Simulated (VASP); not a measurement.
# TePt (P-6m2) in VASP: single point with PBE-based screened hybrid with 25 % exact exchange

Aim: the single point of TePt with PBE-based screened hybrid with 25 % exact exchange.

Everything below comes from runs of VASP 6.6.1. Logs are shortened: lines on timing, memory, paths and dates and some standing lists are left out, and cuts for length are marked.

## 1. The cell of the first run

It takes space group P-6m2 (No. 187, hexagonal). The conventional cell has a = 3.835 Å, b = 3.835 Å, c = 3.443 Å, α = 90.00°, β = 90.00°, γ = 120.00°. Within 3.9 Å of Pt (site symmetry -6m2) lie 6 Te at 2.80 Å and 8 Pt at 3.44 to 3.84 Å. Within 3.9 Å of Te (site symmetry -6m2) lie 6 Pt at 2.80 Å and 8 Te at 3.44 to 3.84 Å.

## 2. Single point, PBE-based screened hybrid with 25 % exact exchange

Input file POSCAR:

```
TePt
1.0
    3.8353260912      0.0000000028      0.0000000000
   -1.9176630480      3.3214898254      0.0000000000
    0.0000000000      0.0000000000      3.4432215437
Pt Te
1 1
Direct
    0.0000000000      0.0000000000      0.0000000000
    0.6666666667      0.3333333333      0.5000000000
```

Input file INCAR.step1:

```
SYSTEM = TePt
ALGO = Normal
EDIFF = 1E-5
ENCUT = 520
GGA = PE
ISIF = 2
ISMEAR = -1
LASPH = .True.
LCHARG = .False.
LREAL = .False.
LWAVE = .True.
NBANDS = 15
NELM = 60
PREC = Accurate
SIGMA = 0.05
```

Input file INCAR.step2:

```
SYSTEM = TePt
AEXX = 0.25
ALGO = Normal
EDIFF = 1E-7
ENCUT = 520
GGA = PE
HFSCREEN = 0.3
ISIF = 2
ISMEAR = -1
ISTART = 1
LASPH = .True.
LCHARG = .False.
LHFCALC = .True.
LREAL = .False.
LWAVE = .False.
NBANDS = 15
NELM = 60
PREC = Accurate
PRECFOCK = Normal
SIGMA = 0.05
```

Input file KPOINTS:

```
k-points
0
Gamma
  4 4 4
  0 0 0
```

Potentials or basis: VASP PAW PBE potentials, release 64 (Pt, Te).

Started as:

```bash
$ cat potpaw_PBE.64/Pt/POTCAR potpaw_PBE.64/Te/POTCAR > POTCAR
$ cp INCAR.step1 INCAR
$ mpirun -np 1 vasp_std > vasp.out
$ cp INCAR.step2 INCAR
$ mpirun -np 1 vasp_std > vasp.out
```

OUTCAR:

```text
SYSTEM = TePt
   AEXX = 0.25
   EDIFF = 1E-7
   ENCUT = 520
   GGA = PE
   HFSCREEN = 0.3
   ISIF = 2
   ISMEAR = -1
   ISTART = 1
   LASPH = .True.
   LHFCALC = .True.
   LREAL = .False.
   NELM = 60
   PREC = Accurate
   PRECFOCK = Normal

 ion  position               nearest neighbor table
   1  0.000  0.000  0.000-   2 2.80   2 2.80   2 2.80   2 2.80   2 2.80   2 2.80
   2  0.667  0.333  0.500-   1 2.80   1 2.80   1 2.80   1 2.80   1 2.80   1 2.80

  LATTYP: Found a hexagonal cell.
 ALAT       =     3.8353260912
 C/A-ratio  =     0.8977650040

  Lattice vectors:

 A1 = (   3.8353260912,   0.0000000028,   0.0000000000)
 A2 = (  -1.9176630480,   3.3214898254,   0.0000000000)
 A3 = (   0.0000000000,   0.0000000000,   3.4432215437)

Analysis of symmetry for initial positions (statically):
=====================================================================
 Subroutine PRICEL returns:
 Original cell was already a primitive cell.

 Routine SETGRP: Setting up the symmetry group for a
 hexagonal supercell.

 Subroutine GETGRP returns: Found 12 space group operations
 (whereof 12 operations were pure point group operations)
 out of a pool of 24 trial point group operations.

The static configuration has the point symmetry D_3h.

Analysis of symmetry for dynamics (positions and initial velocities):
=====================================================================
 Subroutine PRICEL returns:
 Original cell was already a primitive cell.

 Routine SETGRP: Setting up the symmetry group for a
 hexagonal supercell.

 Subroutine GETGRP returns: Found 12 space group operations
 (whereof 12 operations were pure point group operations)
 out of a pool of 24 trial point group operations.

The dynamic configuration has the point symmetry D_3h.

 Subroutine INISYM returns: Found 12 space group operations
 (whereof 12 operations are pure point group operations),
 and found     1 'primitive' translations

----------------------------------------------------------------------------------------

                                     Primitive cell

  volume of cell :      43.8632

  direct lattice vectors                    reciprocal lattice vectors
     3.835326091  0.000000003  0.000000000     0.260734023  0.150534858  0.000000000
    -1.917663048  3.321489825  0.000000000    -0.000000000  0.301069716  0.000000000
     0.000000000  0.000000000  3.443221544     0.000000000  0.000000000  0.290425692

  length of vectors
     3.835326091  3.835326091  3.443221544     0.301069716  0.301069716  0.290425692

  position of ions in fractional coordinates (direct lattice)
     0.000000000  0.000000000  0.000000000
     0.666666667  0.333333333  0.500000000

  ion indices of the primitive-cell ions
   primitive index   ion index
                 1           1
                 2           2

----------------------------------------------------------------------------------------

 KPOINTS: k-points

Automatic generation of k-mesh.
 Grid dimensions read from file:
 generate k-points for:    4    4    4

 Generating k-lattice:

  Cartesian coordinates                     Fractional coordinates (reciprocal lattice)
     0.065183506  0.037633715  0.000000000     0.250000000  0.000000000  0.000000000
    -0.000000000  0.075267429  0.000000000     0.000000000  0.250000000  0.000000000
     0.000000000  0.000000000  0.072606423     0.000000000  0.000000000  0.250000000

  Length of vectors
     0.075267429  0.075267429  0.072606423

  Shift w.r.t. Gamma in fractional coordinates (k-lattice)
     0.000000000  0.000000000  0.000000000

 Subroutine IBZKPT returns following result:
 ===========================================

 Found     12 irreducible k-points:

 Following reciprocal coordinates:
            Coordinates               Weight
  0.000000  0.000000  0.000000      1.000000
  0.250000  0.000000  0.000000      6.000000
  0.500000  0.000000  0.000000      3.000000
  0.250000  0.250000  0.000000      6.000000
  0.000000  0.000000  0.250000      2.000000
  0.250000  0.000000  0.250000     12.000000
  0.500000  0.000000  0.250000      6.000000
  0.250000  0.250000  0.250000     12.000000
  0.000000  0.000000  0.500000      1.000000
  0.250000  0.000000  0.500000      6.000000
  0.500000  0.000000  0.500000      3.000000
  0.250000  0.250000  0.500000      6.000000
   k-points           NKPTS =     12   k-points in BZ     NKDIM =     64   number of bands    NBANDS=     15
   number of dos      NEDOS =    301   number of ions     NIONS =      2
   total plane-waves  NPLWV =  25200
   dimension x,y,z NGX =    30 NGY =   30 NGZ =   28
   dimension x,y,z NGXF=    60 NGYF=   60 NGZF=   56
   ions per type =               1   1
   NGX,Y,Z   is equivalent  to a cutoff of  13.00, 13.00, 13.52 a.u.
   NGXF,Y,Z  is equivalent  to a cutoff of  26.01, 26.01, 27.04 a.u.
 SYSTEM =  TePt
   PREC   = accura    normal or accurate (medium, high low for compatibility)
   ISTART =      1    job   : 0-new  1-cont  2-samecut
   ICHARG =      0    charge: 1-file 2-atom 10-const
   ISPIN  =      1    spin polarized calculation?
   LNONCOLLINEAR =      F non collinear calculations
   LSORBIT =      F    spin-orbit coupling
   LASPH  =      T    aspherical Exc in radial PAW
   ENCUT  =  520.0 eV  38.22 Ry    6.18 a.u.   7.13  7.13  6.40*2*pi/ulx,y,z
   NELM   =     60;   NELMIN=  2; NELMDL=  0     # of ELM steps
   EDIFF  = 0.1E-06   stopping-criterion for ELM
   LREAL  =      F    real-space projection
   EDIFFG = 0.1E-05   stopping-criterion for IOM
   NSW    =      0    number of steps for IOM
   IBRION =     -1    ionic relax: 0-MD 1-quasi-New 2-CG
   NFREE  =      0    steps in history (QN), initial steepest desc. (CG)
   ISIF   =      2    stress and relaxation
   ISYM   =      3    0-nonsym 1-usesym 2-fastsym
   POTIM  = 0.5000    time-step for ionic-motion
   TEBEG  =    0.0;   TEEND  =   0.0 temperature during run
   PSTRESS=    0.0 pullay stress
   NELECT =      16.0000    total number of electrons
   NUPDOWN=      -1.0000    fix difference up-down
   EMIN   =  10.00;   EMAX   =-10.00  energy-range for DOS
   EFERMI =   0.00;   METHOD = LEGACY
   ISMEAR =    -1;   SIGMA  =   0.05  broadening in eV -4-tet -1-fermi 0-gaus
   EFERMI_NEDOS =   21; number of points for ismear=-14 and -15
   IALGO  =     38    algorithm
   IMIX   =      1    mixing-type and parameters
     AMIX     =   0.40;   BMIX     =  1.00
     AMIX_MAG =   1.60;   BMIX_MAG =  1.00
  volume/ion in A,a.u.               =      21.93       148.00
  Fermi-wavevector in a.u.,A,eV,Ry     =   1.169719  2.210448 18.616060  1.368242
  Thomas-Fermi vector in A             =   2.306187
   LORBIT       =      0    0 simple, 1 ext, 2 COOP (PROOUT), +10 PAW based schemes
   GGA     = PE    functional components
   LHFCALC =     T    Hartree Fock is set to
   PRECFOCK=normal    Normal, Fast or Accurate (Low or Medium for compatibility)
   ENCUT4O =  -1.0   cutoff for four orbital integrals eV
   NKREDX  =     1    reduce k-point grid by
   NKREDY  =     1    reduce k-point grid by
   NKREDZ  =     1    reduce k-point grid by
   AEXX    =    0.2500 exact exchange contribution
   HFSCREEN=    0.3000 screening length (either q_TF or 0.3 A-1)
   HFSCREENC=   0.3000 screening length for correlation (either q_TF or 0.3 A-1)
   ENCUTFOCK=  -1.0 apply spherical cutoff to Coloumb kernel
   IVDW    =     0    specifies the selected vdW correction
   LEPSILON=     F    determine dielectric tensor
   LRPA    =     F    only Hartree local field effects (RPA)
 non-spin polarized calculation
  energy-cutoff  :      520.00
  volume of cell :       43.86
 maximum number of plane-waves:      1195
 NGX is ok and might be reduce to    30
  NGX = 24; NGY = 24; NGZ = 20

 number of electron      15.9999998 magnetization

 Free energy of the ion-electron system (eV)
  ---------------------------------------------------
  ext. energy  EPLUGINS =         0.00000000
  ---------------------------------------------------
  free energy    TOTEN  =       -10.58560320 eV

  energy without entropy =      -10.57965364  energy(sigma->0) =      -10.58262842

 E-fermi :   8.9112     XC(G=0):  -9.3321

 val. band max:        8.5436755944   @ k =   0.5000   0.0000   0.5000
 cond. band min:       9.0390384989   @ k =   0.2500   0.2500   0.2500
 fundamental gap:      0.4953629045
 Fermi energy:         8.9112268211

 k-point     1 :       0.0000    0.0000    0.0000
  band No.  band energies     occupation
      1      -6.2924      2.00000
      2       3.8556      2.00000
      3       3.8556      2.00000
      4       3.9937      2.00000
      5       5.8709      2.00000
      6       5.8709      2.00000
      7       8.0660      2.00000
      8      10.0995      0.00000
      9      10.0995      0.00000
     10      10.7021      0.00000
     11      15.4191      0.00000
     12      15.6627      0.00000
     13      15.6627      0.00000
     14      20.1230      0.00000
     15      23.2669      0.00000

 k-point     2 :       0.2500    0.0000    0.0000
  band No.  band energies     occupation
      1      -5.6221      2.00000
      2       2.4712      2.00000
      3       4.3411      2.00000
      4       4.3550      2.00000
      5       4.9067      2.00000
      6       5.8166      2.00000
      7       7.1574      2.00000
      8       8.5025      1.99944
      9       9.9021      0.00000
     10      12.4528      0.00000
     11      15.6532      0.00000
     12      17.0492      0.00000
     13      18.3042      0.00000
     14      19.8265      0.00000
     15      22.6706      0.00000
[... 149 lines left out ...]
      3       3.0282      2.00000
      4       3.2948      2.00000
      5       6.0506      2.00000
      6       6.2113      2.00000
      7       6.5253      2.00000
      8       7.9702      2.00000
      9       8.5437      1.99872
     10      11.6293      0.00000
     11      13.9357      0.00000
     12      14.6229      0.00000
     13      17.7138      0.00000
     14      23.3684      0.00000
     15      23.7289      0.00000

 k-point    12 :       0.2500    0.2500    0.5000
  band No.  band energies     occupation
      1      -3.5989      2.00000
      2       1.9276      2.00000
      3       2.4318      2.00000
      4       4.2507      2.00000
      5       5.2526      2.00000
      6       6.2843      2.00000
      7       7.1083      2.00000
      8       7.4634      2.00000
      9       9.6371      0.00000
     10      10.8038      0.00000
     11      12.1467      0.00000
     12      16.5412      0.00000
     13      19.4274      0.00000
     14      21.5924      0.00000
     15      22.9604      0.00000

------------------------ aborting loop because EDIFF is reached ----------------------------------------

  FORCE on cell =-STRESS in cart. coord.  units (eV):
  Direction    XX          YY          ZZ          XY          YZ          ZX
  --------------------------------------------------------------------------------------
  -------------------------------------------------------------------------------------
  Total       -0.1570825     -0.1570825     -0.1986261     -0.0000000     -0.0000000      0.0000000
  in kB       -5.7377041     -5.7377041     -7.2551564     -0.0000000     -0.0000000      0.0000000
  external PRESSURE =      -6.2435215 kB  Pullay stress =       0.0000000 kB

 VOLUME and BASIS-vectors are now :
 -----------------------------------------------------------------------------
  energy-cutoff  :      520.00
  volume of cell :       43.86
      direct lattice vectors                 reciprocal lattice vectors
     3.835326091  0.000000003  0.000000000     0.260734023  0.150534858  0.000000000
    -1.917663048  3.321489825  0.000000000    -0.000000000  0.301069716  0.000000000
     0.000000000  0.000000000  3.443221544     0.000000000  0.000000000  0.290425692

 POSITION                                       TOTAL-FORCE (eV/Angst)
 -----------------------------------------------------------------------------------
      0.00000      0.00000      0.00000         0.000000      0.000000      0.000000
      1.91766      1.10716      1.72161        -0.000000     -0.000000      0.000000
 -----------------------------------------------------------------------------------
    total drift:                               -0.000000     -0.000001      0.000000

  FREE ENERGIE OF THE ION-ELECTRON SYSTEM (eV)
  ---------------------------------------------------
  free  energy   TOTEN  =       -10.5856031997 eV

  energy  without entropy=      -10.5796536352  energy(sigma->0) =      -10.58262842
```

Run time: 23 min. Hardware: 1 thread of AMD EPYC 7R13, shared host; peak memory 0.25 GiB.

What came out:

| Quantity | Value |
| --- | --- |
| Free energy | -10.5856 eV |
| Pressure | -0.6 GPa |
| Band gap on the k mesh | zero (bands 8 and 9 overlap by 1.90 eV) |

Levels at points of the mesh, in eV from the Fermi level:
```csv
k point,band 4,band 5,band 6,band 7,band 8,band 9,band 10,band 11,band 12,band 13
"(0.00, 0.00, 0.00)",-4.92,-3.04,-3.04,-0.85,1.19,1.19,1.79,6.51,6.75,6.75
"(0.50, 0.00, 0.00)",-4.53,-3.70,-3.15,-2.65,-1.93,2.67,3.38,6.77,9.26,10.13
"(0.00, 0.00, 0.50)",-4.64,-3.80,-3.80,-2.21,1.32,1.32,5.57,6.36,9.55,9.55
"(0.50, 0.00, 0.50)",-5.62,-2.86,-2.70,-2.39,-0.94,-0.37,2.72,5.02,5.71,8.80
```

Caveat: the k points lie up to 0.47 Å⁻¹ apart, too coarse for converged energies and pressures of a metal; the PAW data sets were made with another functional, which shifts forces and pressure a little; spin-orbit coupling is left out, which moves the levels of the heavy elements.

The gap in the log of VASP goes by the Fermi energy; the results here count the filled bands.